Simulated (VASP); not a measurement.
# BaTiO3 (R3m) in VASP: single point with PBEsol

Aim: the single point of BaTiO3 with PBEsol.

All numbers are computed with VASP 6.6.1; they aren't measurements. Logs are shortened: lines on timing, memory, paths and dates and some standing lists are left out, and cuts for length are marked.

**1. The cell of the first run**

The typed cell holds 5 atoms: a = 3.822 Å, b = 3.822 Å, c = 3.822 Å, α = 90.00°, β = 90.00°, γ = 90.00°.

**2. Single point, PBEsol (11.17 Å³/atom)**

INCAR reads:

```
SYSTEM = BaTiO3
  ALGO = Normal
  EDIFF = 1E-6
  ENCUT = 1340
  GGA = PS
  GGA_COMPAT = .FALSE.
  ISIF = 2
  ISMEAR = 0
  LASPH = .TRUE.
  LCHARG = .FALSE.
  LREAL = .FALSE.
  LWAVE = .FALSE.
  NBANDS = 28
  NELM = 120
  PREC = Accurate
  SIGMA = 0.02
```

KPOINTS reads:

```
k-points
0
G
  9 9 9
  0 0 0
```

POSCAR reads:

```
BaTiO3
1.0
    2.7029251415      1.5605345580      2.2068340962
   -2.7029251415      1.5605345580      2.2068340962
    0.0000000000     -3.1210691162      2.2068340961
Ba Ti O
1 1 3
Direct
    0.0038041920      0.0038041920      0.0038041920
    0.5037381322      0.5037381322      0.5037381322
    0.5038882077      0.5038882077      0.0038812603
    0.0038812603      0.5038882077      0.5038882077
    0.5038882077      0.0038812603      0.5038882077
```

Potentials or basis: VASP PAW PBE potentials, release 64 (Ba_sv, Ti_sv, O_h).

Run with:

```bash
cat potpaw_PBE.64/Ba_sv/POTCAR potpaw_PBE.64/Ti_sv/POTCAR potpaw_PBE.64/O_h/POTCAR > POTCAR
mpirun -np 1 vasp_std > vasp.out
```

OUTCAR:

```text
SYSTEM = BaTiO3
   EDIFF = 1E-6
   ENCUT = 1340
   GGA = PS
   ISIF = 2
   ISMEAR = 0
   LASPH = .TRUE.
   LREAL = .FALSE.
   NELM = 120
   PREC = Accurate

 ion  position               nearest neighbor table
   1  0.004  0.004  0.004-   3 2.70   4 2.70   5 2.70   3 2.70   3 2.70   4 2.70   5 2.70   5 2.70
                             4 2.70   3 2.70   4 2.70   5 2.70   2 3.31   2 3.31   2 3.31   2 3.31
   2  0.504  0.504  0.504-   4 1.91   5 1.91   3 1.91   5 1.91   4 1.91   3 1.91   1 3.31   1 3.31
                             1 3.31   1 3.31   1 3.31   1 3.31   1 3.31   1 3.31
   3  0.504  0.504  0.004-   2 1.91   2 1.91   1 2.70   1 2.70   1 2.70   1 2.70
   4  0.004  0.504  0.504-   2 1.91   2 1.91   1 2.70   1 2.70   1 2.70   1 2.70
   5  0.504  0.004  0.504-   2 1.91   2 1.91   1 2.70   1 2.70   1 2.70   1 2.70

  LATTYP: Found a trigonal (rhomboedric) cell.
 ALAT       =     3.8224585224
 COS(alpha) =    -0.0000287099

  Lattice vectors:

 A1 = (   2.7029251415,   1.5605345580,   2.2068340962)
 A2 = (  -2.7029251415,   1.5605345580,   2.2068340962)
 A3 = (   0.0000000000,  -3.1210691162,   2.2068340961)

Analysis of symmetry for initial positions (statically):
=====================================================================
 Subroutine PRICEL returns:
 Original cell was already a primitive cell.

 Routine SETGRP: Setting up the symmetry group for a
 trigonal (rhombohedral) supercell.

 Subroutine GETGRP returns: Found  6 space group operations
 (whereof  6 operations were pure point group operations)
 out of a pool of 12 trial point group operations.

The static configuration has the point symmetry C_3v.

Analysis of symmetry for dynamics (positions and initial velocities):
=====================================================================
 Subroutine PRICEL returns:
 Original cell was already a primitive cell.

 Routine SETGRP: Setting up the symmetry group for a
 trigonal (rhombohedral) supercell.

 Subroutine GETGRP returns: Found  6 space group operations
 (whereof  6 operations were pure point group operations)
 out of a pool of 12 trial point group operations.

The dynamic configuration has the point symmetry C_3v.

 Subroutine INISYM returns: Found  6 space group operations
 (whereof  6 operations are pure point group operations),
 and found     1 'primitive' translations

----------------------------------------------------------------------------------------

                                     Primitive cell

  volume of cell :      55.8507

  direct lattice vectors                    reciprocal lattice vectors
     2.702925142  1.560534558  2.206834096     0.184984775  0.106801010  0.151045941
    -2.702925142  1.560534558  2.206834096    -0.184984775  0.106801010  0.151045941
     0.000000000 -3.121069116  2.206834096     0.000000000 -0.213602020  0.151045941

  length of vectors
     3.822458522  3.822458522  3.822458522     0.261611734  0.261611734  0.261611734

  position of ions in fractional coordinates (direct lattice)
     0.003804192  0.003804192  0.003804192
     0.503738132  0.503738132  0.503738132
     0.503888208  0.503888208  0.003881260
     0.003881260  0.503888208  0.503888208
     0.503888208  0.003881260  0.503888208

  ion indices of the primitive-cell ions
   primitive index   ion index
                 1           1
                 2           2
                 3           3
                 4           4
                 5           5

----------------------------------------------------------------------------------------

 KPOINTS: k-points

Automatic generation of k-mesh.
 Grid dimensions read from file:
 generate k-points for:    9    9    9

 Generating k-lattice:

  Cartesian coordinates                     Fractional coordinates (reciprocal lattice)
     0.020553864  0.011866779  0.016782882     0.111111111  0.000000000  0.000000000
    -0.020553864  0.011866779  0.016782882     0.000000000  0.111111111  0.000000000
     0.000000000 -0.023733558  0.016782882     0.000000000  0.000000000  0.111111111

  Length of vectors
     0.029067970  0.029067970  0.029067970

  Shift w.r.t. Gamma in fractional coordinates (k-lattice)
     0.000000000  0.000000000  0.000000000

 Subroutine IBZKPT returns following result:
 ===========================================

 Found     85 irreducible k-points:

 Following reciprocal coordinates:
            Coordinates               Weight
  0.000000  0.000000  0.000000      1.000000
  0.111111  0.000000  0.000000      6.000000
  0.222222 -0.000000 -0.000000      6.000000
  0.333333  0.000000  0.000000      6.000000
  0.444444 -0.000000 -0.000000      6.000000
  0.111111  0.111111  0.000000      6.000000
[... 16 lines left out ...]
 -0.333333  0.333333  0.000000      6.000000
  0.444444  0.444444 -0.000000      6.000000
 [... further k-points ...]
   k-points           NKPTS =     85   k-points in BZ     NKDIM =     85   number of bands    NBANDS=     28
   number of dos      NEDOS =    301   number of ions     NIONS =      5
   total plane-waves  NPLWV = 110592
   dimension x,y,z NGX =    48 NGY =   48 NGZ =   48
   dimension x,y,z NGXF=    96 NGYF=   96 NGZF=   96
   ions per type =               1   1   3
   NGX,Y,Z   is equivalent  to a cutoff of  20.88, 20.88, 20.88 a.u.
   NGXF,Y,Z  is equivalent  to a cutoff of  41.75, 41.75, 41.75 a.u.
 SYSTEM =  BaTiO3
   PREC   = accura    normal or accurate (medium, high low for compatibility)
   ISTART =      0    job   : 0-new  1-cont  2-samecut
   ICHARG =      2    charge: 1-file 2-atom 10-const
   ISPIN  =      1    spin polarized calculation?
   LNONCOLLINEAR =      F non collinear calculations
   LSORBIT =      F    spin-orbit coupling
   LASPH  =      T    aspherical Exc in radial PAW
   ENCUT  = 1340.0 eV  98.49 Ry    9.92 a.u.  11.41 11.41 11.41*2*pi/ulx,y,z
   NELM   =    120;   NELMIN=  2; NELMDL= -5     # of ELM steps
   EDIFF  = 0.1E-05   stopping-criterion for ELM
   LREAL  =      F    real-space projection
   EDIFFG = 0.1E-04   stopping-criterion for IOM
   NSW    =      0    number of steps for IOM
   IBRION =     -1    ionic relax: 0-MD 1-quasi-New 2-CG
   NFREE  =      0    steps in history (QN), initial steepest desc. (CG)
   ISIF   =      2    stress and relaxation
   ISYM   =      2    0-nonsym 1-usesym 2-fastsym
   POTIM  = 0.5000    time-step for ionic-motion
   TEBEG  =    0.0;   TEEND  =   0.0 temperature during run
   PSTRESS=    0.0 pullay stress
   NELECT =      40.0000    total number of electrons
   NUPDOWN=      -1.0000    fix difference up-down
   EMIN   =  10.00;   EMAX   =-10.00  energy-range for DOS
   EFERMI =   0.00;   METHOD = LEGACY
   ISMEAR =     0;   SIGMA  =   0.02  broadening in eV -4-tet -1-fermi 0-gaus
   EFERMI_NEDOS =   21; number of points for ismear=-14 and -15
   IALGO  =     38    algorithm
   IMIX   =      4    mixing-type and parameters
     AMIX     =   0.40;   BMIX     =  1.00
     AMIX_MAG =   1.60;   BMIX_MAG =  1.00
  volume/ion in A,a.u.               =      11.17        75.38
  Fermi-wavevector in a.u.,A,eV,Ry     =   1.464711  2.767903 29.189658  2.145379
  Thomas-Fermi vector in A             =   2.580655
   LORBIT       =      0    0 simple, 1 ext, 2 COOP (PROOUT), +10 PAW based schemes
   GGA     = PS    functional components
   LHFCALC =     F    Hartree Fock is set to
   AEXX    =    0.0000 exact exchange contribution
   IVDW    =     0    specifies the selected vdW correction
   LEPSILON=     F    determine dielectric tensor
   LRPA    =     F    only Hartree local field effects (RPA)
 non-spin polarized calculation
 Gauss-broadening in eV      SIGMA  =   0.02
  energy-cutoff  :     1340.00
  volume of cell :       55.85
 maximum number of plane-waves:      6241
 NGX is ok and might be reduce to    48

 number of electron      40.0000001 magnetization

 Free energy of the ion-electron system (eV)
  ---------------------------------------------------
  ext. energy  EPLUGINS =         0.00000000
  ---------------------------------------------------
  free energy    TOTEN  =       -41.39362615 eV

  energy without entropy =      -41.39362615  energy(sigma->0) =      -41.39362615

 E-fermi :   5.5452     XC(G=0): -12.2644

 val. band max:        5.2668499002   @ k =   0.0000   0.0000   0.0000
 cond. band min:       7.1882842120   @ k =   0.0000   0.0000   0.0000
 fundamental gap:      1.9214343117
 Fermi energy:         5.5451778943

 k-point     1 :       0.0000    0.0000    0.0000
  band No.  band energies     occupation
      1     -50.5214      2.00000
      2     -26.9436      2.00000
      3     -26.9435      2.00000
      4     -26.9435      2.00000
      5     -19.3008      2.00000
      6     -11.8355      2.00000
[... 20 lines left out ...]
     27      10.4271      0.00000
     28      14.0834      0.00000

 k-point     2 :       0.1111    0.0000    0.0000
  band No.  band energies     occupation
      1     -50.5211      2.00000
      2     -26.9564      2.00000
      3     -26.9430      2.00000
      4     -26.9430      2.00000
      5     -19.2718      2.00000
      6     -11.8706      2.00000
[... 20 lines left out ...]
     27      10.7785      0.00000
     28      14.4077      0.00000

 k-point     3 :       0.2222   -0.0000   -0.0000
  band No.  band energies     occupation
      1     -50.5205      2.00000
      2     -26.9886      2.00000
      3     -26.9417      2.00000
      4     -26.9416      2.00000
      5     -19.1967      2.00000
      6     -12.0314      2.00000
[... 20 lines left out ...]
     27      11.5980      0.00000
     28      14.2909      0.00000

 k-point     4 :       0.3333    0.0000    0.0000
  band No.  band energies     occupation
      1     -50.5197      2.00000
      2     -27.0249      2.00000
      3     -26.9401      2.00000
      4     -26.9401      2.00000
      5     -19.1081      2.00000
      6     -12.2601      2.00000
[... 578 lines left out ...]
     27      14.3692      0.00000
     28      15.6193      0.00000

 k-point    23 :      -0.3333    0.3333    0.0000
  band No.  band energies     occupation
      1     -50.5180      2.00000
      2     -27.0198      2.00000
      3     -27.0177      2.00000
      4     -26.9368      2.00000
      5     -18.9796      2.00000
      6     -11.9159      2.00000
[... 20 lines left out ...]
     27      14.6142      0.00000
     28      14.6525      0.00000

 k-point    24 :       0.4444    0.4444   -0.0000
  band No.  band energies     occupation
      1     -50.5170      2.00000
      2     -27.0396      2.00000
      3     -27.0392      2.00000
      4     -26.9349      2.00000
      5     -18.9075      2.00000
      6     -11.7039      2.00000
[... 20 lines left out ...]
     27      14.4626      0.00000
     28      16.1088      0.00000

 [... further k-points ...]

------------------------ aborting loop because EDIFF is reached ----------------------------------------

  FORCE on cell =-STRESS in cart. coord.  units (eV):
  Direction    XX          YY          ZZ          XY          YZ          ZX
  --------------------------------------------------------------------------------------
  -------------------------------------------------------------------------------------
  Total       10.1886195     10.1886195     10.1870574      0.0000000     -0.0000000      0.0000000
  in kB      292.2789800    292.2789800    292.2341667      0.0000000     -0.0000000      0.0000000
  external PRESSURE =     292.2640422 kB  Pullay stress =       0.0000000 kB

 VOLUME and BASIS-vectors are now :
 -----------------------------------------------------------------------------
  energy-cutoff  :     1340.00
  volume of cell :       55.85
      direct lattice vectors                 reciprocal lattice vectors
     2.702925142  1.560534558  2.206834096     0.184984775  0.106801010  0.151045941
    -2.702925142  1.560534558  2.206834096    -0.184984775  0.106801010  0.151045941
     0.000000000 -3.121069116  2.206834096     0.000000000 -0.213602020  0.151045941

 POSITION                                       TOTAL-FORCE (eV/Angst)
 -----------------------------------------------------------------------------------
      0.00000     -0.00000      0.02519         0.000000     -0.000000      0.001127
      0.00000     -0.00000      3.33500         0.000000     -0.000000      0.002536
      0.00000      1.56056      2.23256         0.000000      0.000947     -0.001221
     -1.35148     -0.78028      2.23256        -0.000820     -0.000474     -0.001221
      1.35148     -0.78028      2.23256         0.000820     -0.000474     -0.001221
 -----------------------------------------------------------------------------------
    total drift:                               -0.000000      0.000001      0.001100

  FREE ENERGIE OF THE ION-ELECTRON SYSTEM (eV)
  ---------------------------------------------------
  free  energy   TOTEN  =       -41.3936261523 eV

  energy  without entropy=      -41.3936261523  energy(sigma->0) =      -41.39362615
```

Wall time 9.3 min (1 thread of AMD EPYC 7R13 (Zen 3), shared host); peak memory 0.68 GiB.

Results:

* Free energy: -41.3936 eV
* Pressure: 29.2 GPa
* Band gap on the k mesh: 1.92 eV

Forces on the atoms (eV/Å):
```
Ba   0.000  0.000  0.001
Ti   0.000  0.000  0.003
O    0.000  0.001 -0.001
O   -0.001  0.000 -0.001
O    0.001  0.000 -0.001
```

Levels at points of the mesh, in eV from the valence-band top:
```csv
k point,band 17,band 18,band 19,band 20,band 21,band 22,band 23,band 24
"(0.00, 0.00, 0.00)",-1.38,0.00,0.00,0.00,1.92,1.92,1.92,4.80
```

Caveat: the cell stands under pressure; the PAW data sets were made with another functional, which shifts forces and pressure a little; spin-orbit coupling is left out, which moves the levels of the heavy elements.
